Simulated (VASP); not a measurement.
# MgO in VASP: further runs, part 2 of 2

VASP 6.6.1. The steps go on from the part before.

## Step 3: Single point, LDA

Contents of INCAR:

```
ALGO     = Normal         # electronic algorithm
DIPOL    = 0.5 0.5 0.500
EDIFF    = 1E-6           # SCF threshold, eV
ENCUT    = 520            # plane-wave cutoff, eV
GGA_COMPAT= F            
IDIPOL   = 3            
ISIF     = 2              # what is computed and relaxed
ISMEAR   = 0              # smearing method
LASPH    = T              # aspherical terms in the spheres
LCHARG   = F              # write CHGCAR
LDIPOL   = T            
LREAL    = F              # projectors in reciprocal space
LWAVE    = F              # write WAVECAR
NBANDS   = 11             # bands
NELM     = 120            # most SCF steps
NELMDL   = -8           
PREC     = Accurate       # precision mode
SIGMA    = 0.02           # smearing width, eV
```

Contents of KPOINTS:

```
k-points
0
Gamma
  9 9 1
```

Contents of POSCAR:

```
MgO
1.0
    3.2080000000      0.0000000000      0.0000000000
   -1.6040000000      2.7782094953      0.0000000000
    0.0000000000      0.0000000000     28.0000000000
Mg O
1 1
Direct
    0.3333333333      0.6666666667      0.5101964286
    0.6666666667      0.3333333333      0.4898035714
```

Potentials or basis: VASP PAW LDA potentials, release 64 (Mg, O).

Run with:

```
$ cat potpaw_LDA.64/Mg/POTCAR potpaw_LDA.64/O/POTCAR > POTCAR
$ mpirun -np 1 vasp_std > vasp.out
```

OUTCAR:

```text
EDIFF = 1E-6
   ENCUT = 520
   ISIF = 2
   ISMEAR = 0
   LASPH = T
   LREAL = F
   NELM = 120
   NELMDL = -8
   PREC = Accurate

 ion  position               nearest neighbor table
   1  0.333  0.667  0.510-   2 1.94   2 1.94   2 1.94
   2  0.667  0.333  0.490-   1 1.94   1 1.94   1 1.94

  LATTYP: Found a hexagonal cell.
 ALAT       =     3.2080000000
 C/A-ratio  =     8.7281795511

  Lattice vectors:

 A1 = (   3.2080000000,   0.0000000000,   0.0000000000)
 A2 = (  -1.6040000000,   2.7782094953,   0.0000000000)
 A3 = (   0.0000000000,   0.0000000000,  28.0000000000)

Analysis of symmetry for initial positions (statically):
=====================================================================
 Subroutine PRICEL returns:
 Original cell was already a primitive cell.

 Routine SETGRP: Setting up the symmetry group for a
 hexagonal supercell.

 Subroutine GETGRP returns: Found  6 space group operations
 (whereof  6 operations were pure point group operations)
 out of a pool of 24 trial point group operations.

The static configuration has the point symmetry C_3v.

Analysis of symmetry for dynamics (positions and initial velocities):
=====================================================================
 Subroutine PRICEL returns:
 Original cell was already a primitive cell.

 Routine SETGRP: Setting up the symmetry group for a
 hexagonal supercell.

 Subroutine GETGRP returns: Found  6 space group operations
 (whereof  6 operations were pure point group operations)
 out of a pool of 24 trial point group operations.

The dynamic configuration has the point symmetry C_3v.

 Subroutine INISYM returns: Found  6 space group operations
 (whereof  6 operations are pure point group operations),
 and found     1 'primitive' translations

----------------------------------------------------------------------------------------

[... 109 lines left out ...]
   LRPA    =     F    only Hartree local field effects (RPA)
 non-spin polarized calculation
 Gauss-broadening in eV      SIGMA  =   0.02
  energy-cutoff  :      520.00
  volume of cell :      249.55
 maximum number of plane-waves:      6780
 NGX is ok and might be reduce to    24
   NGX = 11   NGY = 11   NGZ =105

 number of electron       8.0000002 magnetization

 dipolmoment           0.000000      0.000000     -0.235175 electrons x Angstroem

 Free energy of the ion-electron system (eV)
  ---------------------------------------------------
  ext. energy  EPLUGINS =         0.00000000
  ---------------------------------------------------
  free energy    TOTEN  =       -11.22387991 eV

  energy without entropy =      -11.22387991  energy(sigma->0) =      -11.22387991

 E-fermi :  -5.3208     XC(G=0):  -1.5083

 val. band max:       -5.4633153376   @ k =   0.0000   0.0000   0.0000
 cond. band min:      -3.8607082470   @ k =   0.0000   0.0000   0.0000
 fundamental gap:      1.6026070906
 Fermi energy:        -5.3208333817

 k-point     1 :       0.0000    0.0000    0.0000
  band No.  band energies     occupation
      1     -20.5563      2.00000
      2      -7.1262      2.00000
      3      -5.4633      2.00000
      4      -5.4633      2.00000
      5      -3.8607      0.00000
      6      -1.6779      0.00000
      7      -1.1345      0.00000
      8      -0.1670      0.00000
      9       1.0284      0.00000
     10       2.0871      0.00000
     11       2.9056      0.00000
[... 141 lines left out ...]
 k-point    12 :       0.3333    0.3333    0.0000
  band No.  band energies     occupation
      1     -20.0202      2.00000
      2      -7.0858      2.00000
      3      -6.9063      2.00000
      4      -5.6442      2.00000
      5       0.7250      0.00000
      6       0.8934      0.00000
      7       2.3093      0.00000
      8       4.5631      0.00000
      9       4.7238      0.00000
     10       4.8444      0.00000
     11       5.1739      0.00000

------------------------ aborting loop because EDIFF is reached ----------------------------------------

 vacuum level on the upper side and lower side of the slab       (xc-potential included)        -2.390         2.332

  FORCE on cell =-STRESS in cart. coord.  units (eV):
  Direction    XX          YY          ZZ          XY          YZ          ZX
  --------------------------------------------------------------------------------------
  -------------------------------------------------------------------------------------
  Total       -0.5439654     -0.5439654     -1.6440758     -0.0000000     -0.0000000      0.0000000
  in kB       -3.4924039     -3.4924039    -10.5554085     -0.0000000     -0.0000000      0.0000000
  external PRESSURE =      -5.8467388 kB  Pullay stress =       0.0000000 kB

 VOLUME and BASIS-vectors are now :
 -----------------------------------------------------------------------------
  energy-cutoff  :      520.00
  volume of cell :      249.55
      direct lattice vectors                 reciprocal lattice vectors
     3.208000000  0.000000000  0.000000000     0.311720698  0.179972029  0.000000000
    -1.604000000  2.778209495  0.000000000     0.000000000  0.359944058  0.000000000
     0.000000000  0.000000000 28.000000000     0.000000000  0.000000000  0.035714286

 POSITION                                       TOTAL-FORCE (eV/Angst)
 -----------------------------------------------------------------------------------
     -0.00000      1.85214     14.28550        -0.000000     -0.000000     -2.878902
      1.60400      0.92607     13.71450         0.000000      0.000000      2.878902
 -----------------------------------------------------------------------------------
    total drift:                               -0.000000      0.000000     -0.000245

  FREE ENERGIE OF THE ION-ELECTRON SYSTEM (eV)
  ---------------------------------------------------
  free  energy   TOTEN  =       -11.2238799058 eV

  energy  without entropy=      -11.2238799058  energy(sigma->0) =      -11.22387991

 vacuum level on the upper side and lower side of the slab        -1.790         3.009
```

stdout:

```text
POSCAR found type information on POSCAR MgO
 POSCAR found :  2 types and       2 ions
 scaLAPACK will be used
 LDA part: xc-table for (Slater(with rela. corr.)+CA(PZ))
 , standard interpolation
 POSCAR, INCAR and KPOINTS ok, starting setup
 FFT: planning ... GRIDC
 FFT: planning ... GRID_SOFT
 FFT: planning ... GRID
 WAVECAR not read
 entering main loop
```

Wall time 50 s (1 thread of Intel Xeon Platinum 8175M at 2.50GHz (Skylake/Cascade Lake), shared host); peak memory 0.26 GiB.

Results:

```
Free energy            : -11.2239 eV
Largest force          : 2.879 eV/Å
Band gap on the k mesh : 1.60 eV, direct
```

Forces on the atoms (eV/Å):
```
Mg   0.000  0.000 -2.879
O    0.000  0.000  2.879
```

## Step 4: Single point, LDA

Contents of INCAR:

```
ALGO = Normal
DIPOL = 0.5 0.5 0.500
EDIFF = 1E-6
ENCUT = 520
GGA = CA
GGA_COMPAT = False
IDIPOL = 3
ISIF = 2
ISMEAR = 0
LASPH = True
LCHARG = False
LDIPOL = True
LREAL = False
LWAVE = False
NBANDS = 11
NELM = 120
NELMDL = -8
PREC = Accurate
SIGMA = 0.02
```

KPOINTS is that of step 3.

Contents of POSCAR:

```
MgO
1.0
    3.2080000000      0.0000000000      0.0000000000
   -1.6040000000      2.7782094953      0.0000000000
    0.0000000000      0.0000000000     28.0000000000
Mg O
1 1
Direct
    0.3333333333      0.6666666667      0.5153035714
    0.6666666667      0.3333333333      0.4846964286
```

Run with:

```
$ cat potpaw_LDA.64/Mg/POTCAR potpaw_LDA.64/O/POTCAR > POTCAR
$ mpirun -np 1 vasp_std > vasp.out
```

Wall time 48 s (1 thread of Intel Xeon Platinum 8175M at 2.50GHz (Skylake/Cascade Lake), shared host); peak memory 0.26 GiB.

It converged, with:

| Property | Result |
| --- | --- |
| Free energy | -10.1935 eV |
| Largest force | 4.292 eV/Å |
| Band gap on the k mesh | 0.45 eV, direct |

Forces in eV/Å, atoms in the order of the input:
```
Mg   0.000  0.000 -4.292
O    0.000  0.000  4.292
```

Levels at points of the mesh, in eV from the valence-band top:
| k point | band 1 | band 2 | band 3 | band 4 | band 5 | band 6 | band 7 | band 8 |
| --- | --- | --- | --- | --- | --- | --- | --- | --- |
| (0.00, 0.00, 0.00) | -15.31 | -2.59 | 0.00 | 0.00 | 0.45 | 2.87 | 3.45 | 4.43 |
